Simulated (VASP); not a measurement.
## Pb: single point with PBE

The system is Pb.

```
Pb
1.0
     0.00000    2.47502    2.47502
     2.47502    0.00000    2.47502
     2.47502    2.47502    0.00000
Pb
1
Direct
  0.00000 0.00000 0.00000
```

```yaml
Program: VASP 6.6.1
Task: single point
Functional: PBE
Potentials_or_basis: VASP PAW PBE potentials, release 64 (Pb_d)
Cutoff: 500 eV
k_mesh: 20 × 20 × 20
Occupations: gaussian, width 0.1 eV
Spin: no spin polarisation
Dipole_correction: no
Further_INCAR_settings: ALGO = Normal; EDIFF = 1e-06; NBANDS = 13
```

```yaml
Pressure: 2.3 GPa
Band_gap_on_the_k_mesh: zero (bands 7 and 8 overlap by 9.08 eV)
```

Levels at points of the mesh, in eV from the Fermi level:
| k point | band 5 | band 6 | band 7 | band 8 | band 9 | band 10 |
| --- | --- | --- | --- | --- | --- | --- |
| (0.00, 0.00, 0.00) | -16.98 | -11.80 | 7.37 | 7.37 | 7.37 | 9.72 |
| (0.50, 0.00, 0.00) | -16.84 | -8.17 | -4.25 | 5.54 | 5.54 | 9.20 |
| (0.50, 0.50, 0.00) | -16.81 | -6.76 | -3.32 | 2.01 | 2.01 | 5.34 |

Run time: 64 s on 1 thread of Intel Xeon 8481C (shared host), peak memory 0.22 GiB.

Caveat: spin-orbit coupling is left out, which moves the levels of the heavy elements.
